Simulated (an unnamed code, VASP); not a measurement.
# Two plane-wave programs on Au

File INCAR:

```
SYSTEM = Au
ALGO     = Normal         ! electronic algorithm
EDIFF    = 1E-8           ! SCF threshold, eV
ENCUT    = 400            ! plane-wave cutoff, eV
GGA      = PS             ! functional
GGA_COMPAT= .False.      
ISIF     = 2              ! what is computed and relaxed
ISMEAR   = -1             ! smearing method
KPAR     = 4            
LASPH    = .True.         ! aspherical terms in the spheres
LCHARG   = .False.        ! write CHGCAR
LEFG     = .True.       
LMAXMIX  = 4              ! l up to which the mixer works
LORBIT   = 11             ! projections on sites
LORBMOM  = .True.       
LREAL    = .False.        ! projectors in reciprocal space
LSORBIT  = .True.         ! spin-orbit coupling
LWAVE    = .False.        ! write WAVECAR
MAGMOM   = 0 0 0 0 0 0    ! initial moments
NBANDS   = 34             ! bands
NELM     = 200            ! most SCF steps
PREC     = Accurate       ! precision mode
SIGMA    = 0.03           ! smearing width, eV
```

File KPOINTS:

```
k-points
0
Gamma
  21 21 12
  0 0 0
```

The input POSCAR:

```
Au
1.0
    2.8999984104      0.0000000000      0.0000000000
   -1.4499992052      2.5114722944      0.0000000000
    0.0000000000      0.0000000000      4.8800000000
Au
2
Direct
    0.3333333333      0.6666666667      0.7500000000
    0.6666666667      0.3333333333      0.2500000000
```

Input for the unnamed code:

```yaml
crystal:
  lattice:
    - [2.8999984104, 0.0, 0.0]
    - [-1.4499992052, 2.5114722944, 0.0]
    - [0.0, 0.0, 4.88]
  atoms:
    - { symbol: Au, position: [0.3333333333, 0.6666666667, 0.75] }
    - { symbol: Au, position: [0.6666666667, 0.3333333333, 0.25] }
kpoints:
  mp_grid: { grid: [21, 21, 12] }
  band_path:
    path:
      - [0.0, 0.0, 0.0]
      - [0.5, 0.0, 0.0]
      - [0.3333333333, 0.3333333333, 0.0]
      - [0.0, 0.0, 0.0]
      - [0.0, 0.0, 0.5]
      - [0.5, 0.0, 0.5]
      - [0.3333333333, 0.3333333333, 0.5]
      - [0.0, 0.0, 0.5]
      - [0.5, 0.0, 0.5]
    npoints: 5
scf:
  occupations: { method: fermi_dirac, width: 0.03 }
hamiltonian:
  xc: pbesol
  pseudopotentials: { kind: paw_fr }
output:
  forces: true
  stress: true
  eigenvalues: true
  efg: { contact_densities: true }
magnetization:
  noncollinear: true
  spin_orbit: true
basis:
  xc_grid: 1
```

Alike in both runs: task electric field gradients; functional PBEsol; k mesh 21 × 21 × 12; occupations fermi-dirac, width 0.03 eV; non-collinear spin, spin-orbit coupling.

|  | VASP | unnamed code |
| --- | --- | --- |
| version | VASP 6.6.1 | unnamed code |
| potentials or method | VASP PAW PBE potentials, release 64 (Au) | PAW with the unnamed code's default frozen-core files, fully relativistic files with spin-orbit coupling |
| plane-wave cutoff (eV) | 400 | 420 |
| valence electrons in the cell | 22 | 38 |

|  | VASP | unnamed code | unnamed code less VASP |
| --- | --- | --- | --- |
| pressure (GPa) | -7.8 | -7.9 | -0.11 |
| traceless stress, the component that is largest in VASP (GPa) | 0.07 | 0.07 | +0.006 |

VASP's potentials were made for PBE, not for PBEsol. With one functional, cell and mesh, what is left measures potentials, basis and numerics. VASP's potentials hold 22 valence electrons a cell and the unnamed code's 38, so a difference there can come from the potentials and not from the codes.

Cost of the runs:

|  | unnamed code | VASP |
| --- | --- | --- |
| wall time | 108 s | not given |
| run on | 1 thread | 4 cores (one MPI rank each) |
| processor | Arm Neoverse V1 | Intel Xeon 6975P-C (Granite Rapids) |
| launch command | `dft run input.yaml --threads 1 --pin off --max-ram 2048MiB --backend cpu --events-out ev --progress --plain --runs-dir out` | `mpirun -np 4 vasp_ncl > vasp.out` |

Each run was timed once on a shared host, so it is rough. A run may also have computed things that aren't shown. The unnamed code was a development build. These times show the scale of the cost.
